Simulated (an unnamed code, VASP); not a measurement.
## Zn4SnN in VASP and in the unnamed code

```
Zn Sn N
1.0
     2.77406   -6.34733    0.00000
     2.77406    6.34733    0.00000
     0.00000    0.00000    2.92785
Zn Sn N
4 1 1
Direct
  0.38914 0.61086 0.00000
  0.61086 0.38914 0.00000
  0.50000 0.00000 0.50000
  0.00000 0.50000 0.50000
  0.00000 0.00000 0.00000
  0.50000 0.50000 0.50000
```

Change from the starting cell: species swapped into the LaSiNi4 type (Cmmm, No. 65).

Alike in both runs: functional PBE; k mesh 4 × 4 × 4; occupations gaussian, width 0.1 eV; no spin polarisation.

The unnamed code relaxed the structure, and its values are those at the end. VASP's run is a single point on that final structure, the one shown.

|  | VASP | unnamed code |
| --- | --- | --- |
| version | VASP 6.6.1 | unnamed code |
| potentials or method | VASP PAW PBE potentials, release 64 (Zn, Sn_d, N) | scalar-relativistic, plane waves, PAW |
| plane-wave cutoff (eV) | 520 | 420 |
| valence electrons in the cell | 67 | 67 |

```tsv
	VASP	unnamed code	unnamed code less VASP
gap on the k mesh at the Fermi level (eV)	none	none	-
pressure (GPa)	0.4	0.1	-0.33
rms of the force components (eV/Å)	0.025	0.009	-0.0161
```

A gap of «none» marks a metal or a gap that the smearing closes. The functional is the same, so the differences come from potentials, cutoffs and numerics.

The k mesh is coarse, so the values compare programs but aren't converged.

Time and hardware:

- unnamed code: 198 s of wall time on 1 thread of an Intel Xeon at 2.7 GHz, started by `dft run input.yaml --threads 1 --pin off --max-ram 2560MiB --backend cpu --events-out ev --progress --plain --runs-dir out`.

Each time is that of a single run on a shared host, so it is rough. The unnamed code's time covers its whole relaxation, of 28 steps. The unnamed code was a development build.
